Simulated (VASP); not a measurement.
Write the native input for VASP 6.6.1 that does the following.

* Task: single point
* Functional: PBE
* Potentials or basis: VASP PAW PBE potentials, release 64 (Cu, H)
* Cutoff: 520 eV
* k mesh: 4 × 4 × 6
* Occupations: gaussian, width 0.1 eV
* Spin: no spin polarisation
* Dipole correction: no
* Further INCAR settings: ALGO = Normal; EDIFF = 1e-07; NBANDS = 22

The structure of CuH2 lies in POSCAR:

```
CuH2
1.0
    4.5064324226      0.0000000000      0.0000000000
    0.0000000000      4.5064324226      0.0000000000
    0.0000000000      0.0000000000      2.8254941013
Cu H
2 4
Direct
    0.0000000000      0.0000000000      1.0245479656
    0.5000000000      0.5000000000      1.0245479656
    0.2505239954      0.7505239954      0.0241638372
    0.7494760046      0.2494760046      0.0241638372
    0.2494760046      0.2505239954      0.0241638372
    0.7505239954      0.7494760046      0.0241638372
```

The cell was generated, and may not be a known phase.

One way to write it, as run:

INCAR

```
SYSTEM = CuH2
  PREC = Accurate
  ENCUT = 520
  EDIFF = 1E-7
  ISMEAR = 0
  SIGMA = 0.1
  LREAL = .FALSE.
  LASPH = .TRUE.
  NELM = 60
  ALGO = Normal
  ISIF = 2
  LWAVE = .FALSE.
  LCHARG = .FALSE.
  GGA = PE
  NBANDS = 22
```

KPOINTS

```
regular mesh
0
G
  4 4 6
  0 0 0
```

Potentials or basis: VASP PAW PBE potentials, release 64 (Cu, H).

The run is started by

```bash
$ cat potpaw_PBE.64/Cu/POTCAR potpaw_PBE.64/H/POTCAR > POTCAR
$ mpirun -np 1 vasp_std > vasp.out
```

It gave:

```yaml
Pressure: 0.1 GPa
Band_gap_on_the_k_mesh: zero (bands 13 and 14 overlap by 3.65 eV)
```

Caveat: the k points lie up to 0.37 Å⁻¹ apart, too coarse for converged energies and pressures of a metal.

Wall time 13 s on 1 thread of Intel(R) Xeon(R) 6975P-C (Granite Rapids), on a shared host, peak memory 0.18 GiB.
